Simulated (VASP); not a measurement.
A run of VASP 6.6.1:

The input INCAR:

```
SYSTEM = TiN
PREC = Accurate
ENCUT = 600
EDIFF = 1E-6
ISMEAR = 0
SIGMA = 0.1
LREAL = .False.
LASPH = .True.
NELM = 120
ALGO = Normal
ISIF = 2
LWAVE = .False.
LCHARG = .False.
GGA = PS
NBANDS = 16
GGA_COMPAT = .False.
```

File KPOINTS:

```
regular mesh
0
Gamma
  8 8 8
  0 0 0
```

The input POSCAR:

```
TiN
1.0
    0.0000000000      2.1190000000      2.1190000000
    2.1190000000      0.0000000000      2.1190000000
    2.1190000000      2.1190000000      0.0000000000
Ti N
1 1
Direct
    0.0000000000      0.0000000000      0.0000000000
    0.5000000000      0.5000000000      0.5000000000
```

Potentials or basis: VASP PAW PBE potentials, release 64 (Ti_sv, N).

Launch:

```console
$ cat potpaw_PBE.64/Ti_sv/POTCAR potpaw_PBE.64/N/POTCAR > POTCAR
$ mpirun -np 1 vasp_std > vasp.out
```

Hardware: 1 thread of Intel Xeon 8481C, on a shared host.

Estimate the wall time of this run.

Wall time 5.9 s on 1 thread of Intel Xeon 8481C, on a shared host, peak memory 0.14 GiB. Counts: scf iterations 15, k points 29.
